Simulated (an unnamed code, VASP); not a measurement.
## RbTlS in VASP and in the unnamed code

```
Rb Tl S
1.0
     0.00000    3.33416    7.04630
     3.38207    0.00000    7.04630
     3.38207    3.33416    0.00000
Rb Tl S
1 1 1
Direct
  0.62535 0.62535 0.37465
  0.90311 0.90311 0.09689
  0.07850 0.07850 0.92150
```

Alike in both runs: functional PBE; k mesh 3 × 3 × 3; occupations gaussian, width 0.15 eV; no spin polarisation.

The unnamed code relaxed the structure, and its values are those at the end. VASP's run is a single point on that final structure, the one shown.

|  | VASP | unnamed code |
| --- | --- | --- |
| version | VASP 6.6.1 | unnamed code |
| potentials or method | VASP PAW PBE potentials, release 64 (Rb_sv, Tl_d, S), cutoff 500 eV | scalar-relativistic, plane waves, PAW |
| valence electrons in the cell | 28 | 28 |

|  | VASP | unnamed code | unnamed code less VASP |
| --- | --- | --- | --- |
| gap on the k mesh at the Fermi level (eV) | 2.00 | 2.00 | +0.002 |
| least direct gap on the mesh (eV) | 2.15 | 2.15 | +0.002 |
| pressure (GPa) | 0.0 | 0.0 | +0.02 |
| rms of the force components (eV/Å) | 0.024 | 0.026 | +0.0022 |

The functional is the same, so the differences come from potentials, cutoffs and numerics.

The k mesh is coarse, so the values compare programs but aren't converged. Spin-orbit coupling is off throughout.

How long it took:

- unnamed code: 27 s of wall time on 1 thread of an Intel Xeon Platinum 8259CL (Skylake/Cascade Lake), started by `dft run input.yaml --threads 1 --pin off --max-ram 2560MiB --backend cpu --events-out ev --progress --plain --runs-dir out`.

Each time is that of a single run on a host shared with other jobs, which can slow it. The unnamed code's time covers its whole relaxation, of 10 steps. The unnamed code was a development build. These times show the scale of the cost.
